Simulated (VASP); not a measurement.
The system is Bi2Se3.

```
Bi Se
1.0
     2.09568    1.20994    9.97623
    -2.09568    1.20994    9.97623
     0.00000   -2.41989    9.97623
Bi Se
2 3
Direct
  0.39818 0.39818 0.39818
  0.60182 0.60182 0.60182
  0.00000 0.00000 0.00000
  0.21632 0.21632 0.21632
  0.78368 0.78368 0.78368
```

Base run:

```yaml
Program: VASP 6.6.1
Functional: LDA
Potentials_or_basis: VASP PAW LDA potentials, release 64 (Bi_d, Se)
Cutoff: 520 eV
k_mesh: 8 × 8 × 8
Occupations: fermi-dirac, width 0.02 eV
Spin: no spin polarisation
```

Its results: band gap on the k mesh 0.32 eV; pressure -3.5 GPa; largest force 0.204 eV/Å.

**Question.** The run is repeated on the same cell with these changes: functional from LDA to PBE; potentials or basis from VASP PAW LDA potentials, release 64 (Bi_d, Se) to VASP PAW PBE potentials, release 64 (Bi_d, Se); cutoff from 520 eV to 400 eV. What comes out?

**Answer.** Band gap on the k mesh 0.45 eV; pressure 0.3 GPa; largest force 0.009 eV/Å.

Caveats: spin-orbit coupling is left out, which moves the levels of the heavy elements; the cell stands under tension (at least some runs).

A k mesh can miss the band edges.

Timing: of two timed runs behind this (inputs of 5 atoms), the shorter took 28 min of wall time and the longer 43 min, on one MPI rank of Intel Xeon 8481C or virtual AMD Turin. Launch command: `mpirun -np 1 vasp_std > vasp.out`. The hosts were shared, so the times are rough.
